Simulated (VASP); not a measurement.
Input of a VASP 6.6.1 run:

INCAR

```
SYSTEM = PrScO
PREC = Accurate
ENCUT = 600
EDIFF = 1E-6
ISMEAR = 0
SIGMA = 0.1
LREAL = .FALSE.
LASPH = .TRUE.
NELM = 200
ALGO = Normal
ISIF = 2
LWAVE = .FALSE.
LCHARG = .TRUE.
GGA = PE
LELF = .TRUE.
LVHAR = .TRUE.
NBANDS = 37
GGA_COMPAT = .FALSE.
LMAXMIX = 6
```

The input KPOINTS:

```
regular mesh
0
G
  6 6 2
  0 0 0
```

POSCAR

```
PrScO
1.0
    3.2299348557      0.0000000000      0.0000000000
    0.0000000000      3.2299348557      0.0000000000
    0.0000000000      0.0000000000     10.7258671820
Pr Sc O
2 2 2
Direct
    0.0000000000      0.5000000000      0.6465976689
    0.5000000000      0.0000000000      0.3534023311
    0.0000000000      0.5000000000      0.1088989186
    0.5000000000      0.0000000000      0.8911010814
    0.0000000000      0.5000000000      0.9072656257
    0.5000000000      0.0000000000      0.0927343743
```

Potentials or basis: VASP PAW PBE potentials, release 64 (Pr_3, Sc_sv, O), 4f in core.

The run is started by

```console
$ cat potpaw_PBE.64/Pr_3/POTCAR potpaw_PBE.64/Sc_sv/POTCAR potpaw_PBE.64/O/POTCAR > POTCAR
$ mpirun -np 1 vasp_std > vasp.out
```

Q: Estimate the pressure.

A: 0.3 GPa.

Q: Estimate the largest force.

A: 0.048 eV/Å.

Q: Estimate the band gap on the k mesh.

A: Zero (bands 28 and 29 overlap by 1.03 eV).

Forces on the atoms (eV/Å):
```
Pr   0.000  0.000  0.003
Pr   0.000  0.000 -0.003
Sc   0.000  0.000  0.048
Sc   0.000  0.000 -0.048
O    0.000  0.000 -0.038
O    0.000  0.000  0.038
```

Caveat: spin-orbit coupling is left out, which moves the levels of the heavy elements; the 4f electrons are frozen in the core, so they carry no moment and show no levels; the run has no spin polarisation. Spin polarisation is off, so any magnetic state and its effect on volume and gap are missing.

Run time: the PBE single point behind this (6 atoms in its input) took 1.7 min on one MPI rank of AMD EPYC 7R13 (Zen 3). The host was shared with other jobs, which can slow a run.
